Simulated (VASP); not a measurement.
# K16Na (a cell with a defect) in VASP: single point with PBE+D3(BJ)

Aim: the single point of K16Na (a cell with a defect) with PBE+D3(BJ).

Program: VASP 6.6.1. These are calculated values, not measurements. Logs are shortened: lines on timing, memory, paths and dates and some standing lists are left out, and cuts for length are marked.

**1. The cell of the first run**

The cell holds a defect, 17 atoms: a = 10.460 Å, b = 10.460 Å, c = 10.460 Å, α = 90.00°, β = 90.00°, γ = 90.00°.

**2. Single point, PBE+D3(BJ)**

The input, INCAR:

```
SYSTEM = K16Na
ALGO     = Normal         ! electronic algorithm
EDIFF    = 1E-6           ! SCF threshold, eV
ENCUT    = 520            ! plane-wave cutoff, eV
GGA      = PE             ! functional
ISIF     = 2              ! what is computed and relaxed
ISMEAR   = -1             ! smearing method
IVDW     = 12             ! dispersion correction
LASPH    = .True.         ! aspherical terms in the spheres
LCHARG   = .True.         ! write CHGCAR
LELF     = .True.         ! ELF
LREAL    = Auto         
LVHAR    = .True.       
LWAVE    = .False.        ! write WAVECAR
NBANDS   = 90             ! bands
NELM     = 100            ! most SCF steps
PREC     = Accurate       ! precision mode
SIGMA    = 0.15           ! smearing width, eV
```

The input, KPOINTS:

```
k-points
0
Gamma
  2 2 2
  0 0 0
```

The input, POSCAR:

```
K16Na
1.0
   10.4600000000      0.0000000000      0.0000000000
    0.0000000000     10.4600000000      0.0000000000
    0.0000000000      0.0000000000     10.4600000000
K Na
16 1
Direct
   -0.0156100382     -0.0523077438      0.0049580306
    0.4697926386      0.0162447419      0.0045362333
   -0.0136554493      0.5510724665      0.0051574570
   -0.0131031549     -0.0075941683      0.5170401530
    0.2423039197      0.2498170172      0.2843496176
    0.4695256214      0.4840898662      0.0053391013
    0.5314489484      0.0065496176      0.4862695029
    0.7776911090      0.2498368069      0.2277196941
   -0.0131590822      0.5085294455      0.5159046845
    0.2540560229      0.7508652008      0.2732251434
    0.2919878585      0.2517785851      0.6850666348
    0.5315100382      0.4939723709      0.4850462715
    0.7267848948      0.7501196941      0.2457748566
    0.7615963671      0.2505566922      0.7726391969
    0.2637399618      0.7504344168      0.7362639579
    0.7137947419      0.7492529637      0.7589968451
    0.1188184512      0.2483740918     -0.0383072658
```

Potentials or basis: VASP PAW PBE potentials, release 64 (K_sv, Na_pv).

On the command line:

```console
$ cat potpaw_PBE.64/K_sv/POTCAR potpaw_PBE.64/Na_pv/POTCAR > POTCAR
$ mpirun -np 1 vasp_std > vasp.out
```

OUTCAR:

```text
SYSTEM = K16Na
   EDIFF = 1E-6
   ENCUT = 520
   GGA = PE
   ISIF = 2
   ISMEAR = -1
   IVDW = 12
   LASPH = .True.
   LREAL = Auto
   NELM = 100
   PREC = Accurate
 IVDW          = 12

 ion  position               nearest neighbor table
   1  0.984  0.948  0.005-
   2  0.470  0.016  0.005-
   3  0.986  0.551  0.005-
   4  0.987  0.992  0.517-
   5  0.242  0.250  0.284-
   6  0.470  0.484  0.005-
[... 9 lines left out ...]
  16  0.714  0.749  0.759-
  17  0.119  0.248  0.962-

  LATTYP: Found a simple cubic cell.
 ALAT       =    10.4600000000

  Lattice vectors:

 A1 = (  10.4600000000,   0.0000000000,   0.0000000000)
 A2 = (   0.0000000000,  10.4600000000,   0.0000000000)
 A3 = (   0.0000000000,   0.0000000000,  10.4600000000)

Analysis of symmetry for initial positions (statically):
=====================================================================
 Subroutine PRICEL returns:
 Original cell was already a primitive cell.

 Routine SETGRP: Setting up the symmetry group for a
 simple cubic supercell.

 Subroutine GETGRP returns: Found  1 space group operations
 (whereof  1 operations were pure point group operations)
 out of a pool of 48 trial point group operations.

The static configuration has the point symmetry C_1 .

Analysis of symmetry for dynamics (positions and initial velocities):
=====================================================================
 Subroutine PRICEL returns:
 Original cell was already a primitive cell.

 Routine SETGRP: Setting up the symmetry group for a
 simple cubic supercell.

 Subroutine GETGRP returns: Found  1 space group operations
 (whereof  1 operations were pure point group operations)
 out of a pool of 48 trial point group operations.

The dynamic configuration has the point symmetry C_1 .

 Subroutine INISYM returns: Found  1 space group operations
 (whereof  1 operations are pure point group operations),
 and found     1 'primitive' translations

----------------------------------------------------------------------------------------

                                     Primitive cell

  volume of cell :    1144.4453

  direct lattice vectors                    reciprocal lattice vectors
    10.460000000  0.000000000  0.000000000     0.095602294  0.000000000  0.000000000
     0.000000000 10.460000000  0.000000000     0.000000000  0.095602294  0.000000000
     0.000000000  0.000000000 10.460000000     0.000000000  0.000000000  0.095602294

  length of vectors
    10.460000000 10.460000000 10.460000000     0.095602294  0.095602294  0.095602294

  position of ions in fractional coordinates (direct lattice)
     0.984389962  0.947692256  0.004958031
     0.469792639  0.016244742  0.004536233
     0.986344551  0.551072467  0.005157457
     0.986896845  0.992405832  0.517040153
     0.242303920  0.249817017  0.284349618
     0.469525621  0.484089866  0.005339101
[... 9 lines left out ...]
     0.713794742  0.749252964  0.758996845
     0.118818451  0.248374092  0.961692734

  ion indices of the primitive-cell ions
   primitive index   ion index
                 1           1
                 2           2
                 3           3
                 4           4
                 5           5
                 6           6
[... 9 lines left out ...]
                16          16
                17          17

----------------------------------------------------------------------------------------

 KPOINTS: k-points

Automatic generation of k-mesh.
 Grid dimensions read from file:
 generate k-points for:    2    2    2

 Generating k-lattice:

  Cartesian coordinates                     Fractional coordinates (reciprocal lattice)
     0.047801147  0.000000000  0.000000000     0.500000000  0.000000000  0.000000000
     0.000000000  0.047801147  0.000000000     0.000000000  0.500000000  0.000000000
     0.000000000  0.000000000  0.047801147     0.000000000  0.000000000  0.500000000

  Length of vectors
     0.047801147  0.047801147  0.047801147

  Shift w.r.t. Gamma in fractional coordinates (k-lattice)
     0.000000000  0.000000000  0.000000000

 Subroutine IBZKPT returns following result:
 ===========================================

 Found      8 irreducible k-points:

 Following reciprocal coordinates:
            Coordinates               Weight
  0.000000  0.000000  0.000000      1.000000
  0.500000  0.000000  0.000000      1.000000
  0.000000  0.500000  0.000000      1.000000
  0.000000  0.000000  0.500000      1.000000
  0.500000  0.500000  0.000000      1.000000
  0.000000  0.500000  0.500000      1.000000
  0.500000  0.000000  0.500000      1.000000
  0.500000  0.500000  0.500000      1.000000
   k-points           NKPTS =      8   k-points in BZ     NKDIM =      8   number of bands    NBANDS=     90
   number of dos      NEDOS =    301   number of ions     NIONS =     17
   total plane-waves  NPLWV = 512000
   dimension x,y,z NGX =    80 NGY =   80 NGZ =   80
   dimension x,y,z NGXF=   160 NGYF=  160 NGZF=  160
   ions per type =              16   1
   NGX,Y,Z   is equivalent  to a cutoff of  12.71, 12.71, 12.71 a.u.
   NGXF,Y,Z  is equivalent  to a cutoff of  25.43, 25.43, 25.43 a.u.
 SYSTEM =  K16Na
   PREC   = accura    normal or accurate (medium, high low for compatibility)
   ISTART =      0    job   : 0-new  1-cont  2-samecut
   ICHARG =      2    charge: 1-file 2-atom 10-const
   ISPIN  =      1    spin polarized calculation?
   LNONCOLLINEAR =      F non collinear calculations
   LSORBIT =      F    spin-orbit coupling
   LASPH  =      T    aspherical Exc in radial PAW
   ENCUT  =  520.0 eV  38.22 Ry    6.18 a.u.  19.45 19.45 19.45*2*pi/ulx,y,z
   NELM   =    100;   NELMIN=  2; NELMDL= -5     # of ELM steps
   EDIFF  = 0.1E-05   stopping-criterion for ELM
   LREAL  =      T    real-space projection
   EDIFFG = 0.1E-04   stopping-criterion for IOM
   NSW    =      0    number of steps for IOM
   IBRION =     -1    ionic relax: 0-MD 1-quasi-New 2-CG
   NFREE  =      0    steps in history (QN), initial steepest desc. (CG)
   ISIF   =      2    stress and relaxation
   ISYM   =      2    0-nonsym 1-usesym 2-fastsym
   POTIM  = 0.5000    time-step for ionic-motion
   TEBEG  =    0.0;   TEEND  =   0.0 temperature during run
   PSTRESS=    0.0 pullay stress
   NELECT =     151.0000    total number of electrons
   NUPDOWN=      -1.0000    fix difference up-down
   EMIN   =  10.00;   EMAX   =-10.00  energy-range for DOS
   EFERMI =   0.00;   METHOD = LEGACY
   ISMEAR =    -1;   SIGMA  =   0.15  broadening in eV -4-tet -1-fermi 0-gaus
   EFERMI_NEDOS =   21; number of points for ismear=-14 and -15
   IALGO  =     38    algorithm
   IMIX   =      4    mixing-type and parameters
     AMIX     =   0.40;   BMIX     =  1.00
     AMIX_MAG =   1.60;   BMIX_MAG =  1.00
  volume/ion in A,a.u.               =      67.32       454.30
  Fermi-wavevector in a.u.,A,eV,Ry     =   0.833429  1.574953  9.450668  0.694604
  Thomas-Fermi vector in A             =   1.946652
   LORBIT       =      0    0 simple, 1 ext, 2 COOP (PROOUT), +10 PAW based schemes
   GGA     = PE    functional components
   LHFCALC =     F    Hartree Fock is set to
   AEXX    =    0.0000 exact exchange contribution
   IVDW    =    12    specifies the selected vdW correction
   LEPSILON=     F    determine dielectric tensor
   LRPA    =     F    only Hartree local field effects (RPA)
 non-spin polarized calculation
  energy-cutoff  :      520.00
  volume of cell :     1144.45
 maximum number of plane-waves:     31031
 NGX is ok and might be reduce to    80

 number of electron     151.0000009 magnetization

 Free energy of the ion-electron system (eV)
  ---------------------------------------------------
  ext. energy  EPLUGINS =         0.00000000
  ---------------------------------------------------
  free energy    TOTEN  =       -18.01335208 eV

  energy without entropy =      -17.04764705  energy(sigma->0) =      -17.53049957

 E-fermi :  -0.0621     XC(G=0):  -5.8172

 val. band max:       -0.0630234998   @ k =   0.0000   0.5000   0.5000
 cond. band min:      -0.0620401921   @ k =   0.5000   0.0000   0.5000
 fundamental gap:      0.0009833077
 Fermi energy:        -0.0620873172

 k-point     1 :       0.0000    0.0000    0.0000
  band No.  band energies     occupation
      1     -32.1050      2.00000
      2     -32.1027      2.00000
      3     -32.0980      2.00000
      4     -32.0967      2.00000
      5     -32.0939      2.00000
      6     -32.0904      2.00000
[... 79 lines left out ...]
     86       0.7266      0.01036
     87       1.3924      0.00012

 k-point     2 :       0.5000    0.0000    0.0000
  band No.  band energies     occupation
      1     -32.1050      2.00000
      2     -32.1028      2.00000
      3     -32.0980      2.00000
      4     -32.0967      2.00000
      5     -32.0939      2.00000
      6     -32.0905      2.00000
[... 529 lines left out ...]
     86       1.1819      0.00050
     87       1.2036      0.00043

 k-point     8 :       0.5000    0.5000    0.5000
  band No.  band energies     occupation
      1     -32.1047      2.00000
      2     -32.1032      2.00000
      3     -32.0978      2.00000
      4     -32.0968      2.00000
      5     -32.0939      2.00000
      6     -32.0905      2.00000
[... 79 lines left out ...]
     86       1.2566      0.00030
     87       1.2734      0.00027
 [bands above 87 left out]

------------------------ aborting loop because EDIFF is reached ----------------------------------------

 Edisp (eV)   -2.05669

 E8    (eV) :    -1.1009

  FORCE on cell =-STRESS in cart. coord.  units (eV):
  Direction    XX          YY          ZZ          XY          YZ          ZX
  --------------------------------------------------------------------------------------
  -------------------------------------------------------------------------------------
  Total       0.04454     0.84230     0.83394     0.02984    -0.01492    -0.65061
  in kB       0.06236     1.17919     1.16748     0.04178    -0.02088    -0.91083
  external pressure =        0.80 kB  Pullay stress =        0.00 kB

 VOLUME and BASIS-vectors are now :
 -----------------------------------------------------------------------------
  energy-cutoff  :      520.00
  volume of cell :     1144.45
      direct lattice vectors                 reciprocal lattice vectors
    10.460000000  0.000000000  0.000000000     0.095602294  0.000000000  0.000000000
     0.000000000 10.460000000  0.000000000     0.000000000  0.095602294  0.000000000
     0.000000000  0.000000000 10.460000000     0.000000000  0.000000000  0.095602294

 POSITION                                       TOTAL-FORCE (eV/Angst)
 -----------------------------------------------------------------------------------
     10.29672      9.91286      0.05186        -0.000460      0.000747     -0.004433
      4.91403      0.16992      0.04745         0.003171      0.003814      0.001133
     10.31716      5.76422      0.05395         0.002201     -0.003726     -0.001702
     10.32294     10.38056      5.40824         0.001782     -0.001082      0.003954
      2.53450      2.61309      2.97430         0.000929      0.000463      0.001873
      4.91124      5.06358      0.05585         0.003535     -0.004618      0.000180
[... 9 lines left out ...]
      7.46629      7.83719      7.93911        -0.000469     -0.000572      0.005323
      1.24284      2.59799     10.05931        -0.006088      0.001091     -0.005947
 -----------------------------------------------------------------------------------
    total drift:                               -0.015816      0.007099      0.020771

  FREE ENERGIE OF THE ION-ELECTRON SYSTEM (eV)
  ---------------------------------------------------
  free  energy   TOTEN  =       -20.0700429933 eV

  energy  without entropy=      -19.1043379688  energy(sigma->0) =      -19.58719048
```

Wall time 21 min (1 thread of Oxide Virtual Turin-like, shared host); peak memory 1.2 GiB.

Results:

- Free energy: -20.0700 eV
- Pressure: 0.1 GPa
- Largest force: 0.009 eV/Å
- Band gap on the k mesh: zero (an odd number of electrons rules out a gap without spin polarisation)
- Dispersion energy per atom: -0.121 eV

Forces on the atoms (eV/Å):
```
K    0.000  0.001 -0.004
K    0.003  0.004  0.001
K    0.002 -0.004 -0.002
K    0.002 -0.001  0.004
K    0.001  0.000  0.002
K    0.004 -0.005  0.000
K   -0.003  0.002 -0.002
K    0.000  0.000 -0.003
K    0.003  0.004  0.002
K   -0.003  0.001  0.001
K    0.002  0.002 -0.005
K   -0.004 -0.001 -0.004
K    0.006  0.000 -0.002
K    0.000 -0.003  0.006
K   -0.005 -0.002  0.007
K    0.000 -0.001  0.005
Na  -0.006  0.001 -0.006
```
